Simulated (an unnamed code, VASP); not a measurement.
Two plane-wave programs on Ti

```xyz
14
Lattice="2.9004 0.0000 0.0000 0.0000 6.8055 0.0000 0.0000 0.0000 25.7318" Properties=species:S:1:pos:R:3 pbc="T T T"
Ti    1.4502    6.9697    7.7150
Ti    1.4502    3.8992    8.1083
Ti    0.0000    1.8008    9.3024
Ti    0.0000    5.6897    9.6647
Ti    1.4502    3.6290   10.9410
Ti    1.4502    0.7304   11.4463
Ti    0.0000    5.4301   12.5790
Ti    0.0000    2.5980   13.1528
Ti    1.4502    0.4923   14.2855
Ti    1.4502    4.3991   14.7908
Ti    0.0000    2.3385   16.0671
Ti    0.0000    6.2273   16.4294
Ti    1.4502    4.1289   17.6235
Ti    1.4502    1.0585   18.0168
```

Alike in both runs: functional PBEsol; k mesh 12 × 5 × 1; occupations gaussian, width 0.1 eV; no spin polarisation.

The unnamed code relaxed the structure, and its values are those at the end. VASP's run is a single point on that final structure, the one shown.

```csv
,VASP,unnamed code
version,VASP 6.6.1,unnamed code
potentials or method,"VASP PAW PBE potentials, release 64 (Ti_sv)","scalar-relativistic, plane waves, PAW"
plane-wave cutoff (eV),520,420
valence electrons in the cell,168,168
```

```tsv
	VASP	unnamed code	unnamed code less VASP
gap on the k mesh at the Fermi level (eV)	none	none	-
rms of the force components (eV/Å)	0.007	0.008	+0.0003
```

VASP's potentials were made for PBE, not for PBEsol. A gap of «none» marks a metal or a gap that the smearing closes. The unnamed code's warnings: xc potential rough in thin density.

How long it took:

- unnamed code: 8.8 min of wall time on 2 threads of an Arm Neoverse V2, started by `dft run input.yaml --threads 2 --pin off --max-ram 5120MiB --backend cpu --events-out ev --progress --plain --runs-dir out`.

Each time is that of a single run on a shared host, so it is rough. The unnamed code's time covers its whole relaxation, of 6 steps. The unnamed code was a development build. These times show the scale of the cost.
